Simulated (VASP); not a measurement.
**Hg: single point with PBE**

Crystal: Hg.

```
Hg
1.0
     0.00000    3.87106    3.87106
     3.87106    0.00000    3.87106
     3.87106    3.87106    0.00000
Hg
2
Cartesian
  0.0000 0.0000 0.0000
  1.9355 1.9355 1.9355
```

| Quantity | Value |
| --- | --- |
| Program | VASP 6.6.1 |
| Task | single point |
| Functional | PBE |
| Potentials or basis | VASP PAW PBE potentials, release 64 (Hg) |
| Cutoff | 520 eV |
| k mesh | 10 × 10 × 10 |
| Occupations | fermi-dirac, width 0.03 eV |
| Spin | no spin polarisation |

The pressure is -0.1 GPa and the band gap on the k mesh is 0.66 eV (least direct gap 2.99 eV).

Levels at points of the mesh, in eV from the valence-band top:
```
           k point  band 10  band 11  band 12  band 13  band 14  band 15
(0.00, 0.00, 0.00)    -6.14    -5.61     0.00     3.52     3.52     3.52
(0.50, 0.00, 0.00)    -6.10    -4.36    -2.46     2.00     2.50     2.50
(0.50, 0.50, 0.00)    -6.07    -3.40    -3.40     1.40     1.40     3.35
```

Run time: 68 s on 1 thread of Intel(R) Xeon(R) Platinum 8488C (Sapphire Rapids) (shared host), peak memory 0.28 GiB.

Caveat: spin-orbit coupling is left out, which moves the levels of the heavy elements. A k mesh can miss the band edges.
